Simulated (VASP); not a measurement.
In2BAs3: single point with PBE

Crystal: In2BAs3.

```xyz
6
Lattice="3.2322 0.0000 0.0000 0.0000 3.2322 0.0000 0.0000 0.0000 12.3185" Properties=species:S:1:pos:R:3 pbc="T T T"
In    1.6161    0.0000    9.6880
In    0.0000    1.6161    2.6305
B     1.6161    1.6161    0.0000
As    1.6161    0.0000    5.5150
As    0.0000    1.6161    6.8034
As    0.0000    0.0000    0.0000
```

The cell was generated, and may not be a known phase.

```yaml
Program: VASP 6.6.1
Task: single point
Functional: PBE
Potentials_or_basis: VASP PAW PBE potentials, release 64 (In_d, B, As)
Cutoff: 520 eV
k_mesh: 12 × 12 × 4
Occupations: gaussian, width 0.1 eV
Spin: no spin polarisation
Dipole_correction: no
Further_INCAR_settings: ALGO = Normal; EDIFF = 1e-06; NBANDS = 31
```

```json
{
  "Pressure": "0.1 GPa",
  "Largest force": "0.041 eV/Å",
  "Band gap on the k mesh": "zero (bands 22 and 23 overlap by 3.41 eV)"
}
```

Forces in eV/Å, atoms in the order of the input:
```
In   0.000  0.000 -0.004
In   0.000  0.000  0.004
B    0.000  0.000  0.000
As   0.000  0.000 -0.041
As   0.000  0.000  0.041
As   0.000  0.000  0.000
```

Levels at points of the mesh, in eV from the Fermi level:
```tsv
k point	band 20	band 21	band 22	band 23	band 24	band 25
(0.00, 0.00, 0.00)	-1.14	-1.14	-0.09	0.56	3.09	4.29
(0.50, 0.00, 0.00)	-2.05	0.64	0.97	1.50	1.80	1.98
(0.50, 0.50, 0.00)	-1.07	-1.07	-0.89	-0.27	-0.27	0.67
(0.00, 0.00, 0.50)	-1.14	-0.24	-0.12	-0.02	2.63	4.30
(0.50, 0.00, 0.50)	-1.35	-0.33	0.03	1.50	1.80	1.98
(0.50, 0.50, 0.50)	-1.04	-1.04	-0.70	-0.32	-0.32	-0.05
```

Wall time 2.7 min on 1 thread of AMD EPYC 9R45 96-Core Processor (Zen 5), with other jobs on the host, peak memory 0.4 GiB.

Caveat: spin-orbit coupling is left out, which moves the levels of the heavy elements.
